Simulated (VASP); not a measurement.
# NbAl4Ga2 (P6/mmm) in VASP: further runs, part 2 of 2

VASP 6.6.1. The steps go on from the part before.

### 3 Relaxation of cell and atoms, PBE

This run uses another cell than the first one, of 16.65 Å³/atom.

The input, INCAR:

```
SYSTEM = NbAl4Ga2
  ALGO = Normal
  EDIFF = 1E-7
  EDIFFG = -0.08
  ENCUT = 500
  GGA = PE
  GGA_COMPAT = .False.
  IBRION = 2
  ISIF = 3
  ISMEAR = 0
  LASPH = .True.
  LCHARG = .False.
  LREAL = .False.
  LWAVE = .False.
  NELM = 120
  NELMIN = 4
  NSW = 36
  PREC = Accurate
  SIGMA = 0.2
```

The input, KPOINTS:

```
k-points
0
Gamma
  4 4 3
  0 0 0
```

The input, POSCAR:

```
NbAl4Ga2
1.0
    4.9658839000      0.0000000000      0.0000000000
   -2.4829419500      4.3005816100      0.0000000000
    0.0000000000      0.0000000000      5.4575127300
Al Nb Ga
4 1 2
Direct
    0.0000000000      0.0000000000      0.0000000000
    0.5000000000      0.0000000000      0.5000000000
    0.0000000000      0.5000000000      0.5000000000
    0.5000000000      0.5000000000      0.5000000000
    0.0000000000      0.0000000000      0.5000000000
    0.3333333300      0.6666666700      0.0000000000
    0.6666666700      0.3333333300      0.0000000000
```

Potentials or basis: VASP PAW PBE potentials, release 64 (Al, Nb_sv, Ga_d).

The run is started by

```sh
$ cat potpaw_PBE.64/Al/POTCAR potpaw_PBE.64/Nb_sv/POTCAR potpaw_PBE.64/Ga_d/POTCAR > POTCAR
$ mpirun -np 1 vasp_std > vasp.out
```

OUTCAR:

```text
SYSTEM = NbAl4Ga2
   EDIFF = 1E-7
   EDIFFG = -0.08
   ENCUT = 500
   GGA = PE
   IBRION = 2
   ISIF = 3
   ISMEAR = 0
   LASPH = .True.
   LREAL = .False.
   NELM = 120
   NELMIN = 4
   NSW = 36
   PREC = Accurate

 ion  position               nearest neighbor table
   1  0.000  0.000  0.000-   5 2.73   5 2.73   7 2.87   6 2.87   7 2.87   6 2.87   7 2.87   6 2.87

   2  0.500  0.000  0.500-   5 2.48   5 2.48   3 2.48   4 2.48   4 2.48   3 2.48   7 3.08   6 3.08
                             7 3.08   6 3.08
   3  0.000  0.500  0.500-   4 2.48   4 2.48   5 2.48   5 2.48   2 2.48   2 2.48   7 3.08   6 3.08
                             7 3.08   6 3.08
   4  0.500  0.500  0.500-   3 2.48   3 2.48   5 2.48   2 2.48   2 2.48   5 2.48   7 3.08   6 3.08
                             7 3.08   6 3.08
   5  0.000  0.000  0.500-   2 2.48   2 2.48   4 2.48   3 2.48   3 2.48   4 2.48   1 2.73   1 2.73

   6  0.333  0.667  0.000-   1 2.87   7 2.87   7 2.87   1 2.87   1 2.87   7 2.87   3 3.08   3 3.08
[... 229 lines left out ...]
 fundamental gap:      0.1560525436
 Fermi energy:         5.4418447031

 k-point     1 :       0.0000    0.0000    0.0000
  band No.  band energies     occupation
      1     -49.1587      2.00000
      2     -25.2567      2.00000
      3     -25.2567      2.00000
      4     -25.2136      2.00000
      5      -9.4398      2.00000
      6      -9.4318      2.00000
[... 416 lines left out ...]
--------------------------------------- Ionic step        6  -------------------------------------------

 number of electron      50.9999970 magnetization

 Free energy of the ion-electron system (eV)
  ---------------------------------------------------
  ext. energy  EPLUGINS =         0.00000000
  ---------------------------------------------------
  free energy    TOTEN  =       -30.23193163 eV

  energy without entropy =      -30.19916218  energy(sigma->0) =      -30.21554690

 E-fermi :   6.4635     XC(G=0): -10.2924

 val. band max:        6.3389575419   @ k =   0.5000  -0.0000   0.3333
 cond. band min:       6.5992518858   @ k =   0.2500   0.2500   0.0000
 fundamental gap:      0.2602943439
 Fermi energy:         6.4634937539

 k-point     1 :       0.0000    0.0000    0.0000
  band No.  band energies     occupation
      1     -47.8170      2.00000
      2     -23.9707      2.00000
      3     -23.9707      2.00000
      4     -23.9269      2.00000
      5      -8.4265      2.00000
      6      -8.4072      2.00000
[... 287 lines left out ...]
  FREE ENERGIE OF THE ION-ELECTRON SYSTEM (eV)
  ---------------------------------------------------
  free  energy   TOTEN  =       -30.2319316320 eV

  energy  without entropy=      -30.1991621760  energy(sigma->0) =      -30.21554690

 reached required accuracy - stopping structural energy minimisation
```

CONTCAR:

```text
NbAl4Ga2
   1.00000000000000
     5.4527194463623401    0.0000000000000000   -0.0000000000000000
    -2.7263597231811700    4.7221935607197132    0.0000000000000000
     0.0000000000000000    0.0000000000000000    5.2563668079847137
  Al              Nb              Ga
     4     1     2
Direct
     0.0000000000000000    0.0000000000000000    0.0000000000000000
     0.5000000000000000    0.0000000000000000    0.5000000000000000
     0.0000000000000000    0.5000000000000000    0.5000000000000000
     0.5000000000000000    0.5000000000000000    0.5000000000000000
     0.0000000000000000    0.0000000000000000    0.5000000000000000
     0.3333333300000021    0.6666666699999979    0.0000000000000000
     0.6666666699999979    0.3333333300000021    1.0000000000000000

  0.00000000E+00  0.00000000E+00  0.00000000E+00
  0.00000000E+00  0.00000000E+00  0.00000000E+00
  0.00000000E+00  0.00000000E+00  0.00000000E+00
  0.00000000E+00  0.00000000E+00  0.00000000E+00
  0.00000000E+00  0.00000000E+00  0.00000000E+00
  0.00000000E+00  0.00000000E+00  0.00000000E+00
  0.00000000E+00  0.00000000E+00  0.00000000E+00
```

It took 5.3 min on 1 thread of Intel Xeon (Emerald Rapids), shared host; peak memory 0.24 GiB.

Results:

- Free energy: -30.2319 eV
- Relaxed volume: 19.34 Å³/atom
- Relaxed cell: a = 5.453 Å, b = 5.453 Å, c = 5.256 Å, α = 90.00°, β = 90.00°, γ = 120.00°
- Space group after relaxing (to 0.1 Å): P6/mmm (No. 191)
- Energy gained by relaxing: 254.2 meV/atom
- Ionic steps: 6
- Pressure after relaxing: 0.0 GPa
- Band gap on the k mesh: zero (an odd number of electrons rules out a gap without spin polarisation)

Step by step:
```
step  energy change (eV)  largest force (eV/Å)  pressure (GPa)  volume (Å³)
   1              0.0000                0.0000           18.94       116.55
   2             -1.3934                0.0000           -6.70       152.10
   3             -1.7067                0.0000           -1.25       139.13
   4             -1.7066                0.0000           -1.51       139.60
   5             -1.7675                0.0000           -0.58       136.90
   6             -1.7792                0.0000            0.04       135.35
```

Final structure:
```yaml
crystal:
  lattice:
    - [5.45272, 0.00000, 0.00000]
    - [-2.72636, 4.72219, 0.00000]
    - [0.00000, 0.00000, 5.25637]
  atoms:
    - { symbol: Al, position: [0.00000, 0.00000, 0.00000] }
    - { symbol: Al, position: [0.50000, 0.00000, 0.50000] }
    - { symbol: Al, position: [0.00000, 0.50000, 0.50000] }
    - { symbol: Al, position: [0.50000, 0.50000, 0.50000] }
    - { symbol: Nb, position: [0.00000, 0.00000, 0.50000] }
    - { symbol: Ga, position: [0.33333, 0.66667, 0.00000] }
    - { symbol: Ga, position: [0.66667, 0.33333, 0.00000] }
```

Caveat: the k points lie up to 0.40 Å⁻¹ apart in the final cell, too coarse for converged energies and pressures of a metal; the volume moved by over 15 % at a fixed basis, so the end points are rough.

The gap in the log of VASP goes by the Fermi energy; the results here count the filled bands.